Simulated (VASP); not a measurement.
Wanted: the native input for a VASP 6.6.1 run.

| Property | Result |
| --- | --- |
| Task | single point |
| Functional | LDA |
| Potentials or basis | VASP PAW LDA potentials, release 64 (Sn_d, S) |
| Cutoff | 500 eV |
| k mesh | 6 × 6 × 4 |
| Occupations | fermi-dirac, width 0.01 eV |
| Spin | no spin polarisation |
| Dipole correction | no |
| Further INCAR settings | ALGO = Normal; EDIFF = 1e-06; NBANDS = 20 |

The structure of SnS2 lies in POSCAR:

```
SnS2
1.0
    3.6390000000      0.0000000000      0.0000000000
   -1.8195000000      3.1514664400      0.0000000000
    0.0000000000      0.0000000000      5.8680000000
Sn S
1 2
Direct
    0.0000000000      0.0000000000      0.0000000000
    0.3333333333      0.6666666667      0.2500000000
    0.6666666667      0.3333333333      0.7500000000
```

The input as run:

INCAR

```
SYSTEM = SnS2
PREC = Accurate ; ENCUT = 500
EDIFF = 1E-6 ; ISMEAR = -1
SIGMA = 0.01 ; LREAL = .FALSE.
LASPH = .TRUE. ; NELM = 120
ALGO = Normal ; ISIF = 2
LWAVE = .FALSE. ; LCHARG = .TRUE.
GGA = CA ; LELF = .TRUE.
LVHAR = .TRUE. ; NBANDS = 20
GGA_COMPAT = .FALSE.
```

KPOINTS

```
regular mesh
0
G
  6 6 4
  0 0 0
```

Potentials or basis: VASP PAW LDA potentials, release 64 (Sn_d, S).

The run is started by

```sh
$ cat potpaw_LDA.64/Sn_d/POTCAR potpaw_LDA.64/S/POTCAR > POTCAR
$ mpirun -np 1 vasp_std > vasp.out
```

Results of the run:

```json
{
 "Pressure": "-0.7 GPa",
 "Largest force": "0.006 eV/Å",
 "Band gap on the k mesh": "1.31 eV (least direct gap 1.77 eV)"
}
```

Caveat: spin-orbit coupling is left out, which moves the levels of the heavy elements.

It took 21 s on 1 thread of AMD EPYC 7R13 Processor (Zen 3), on a shared host, peak memory 0.14 GiB.
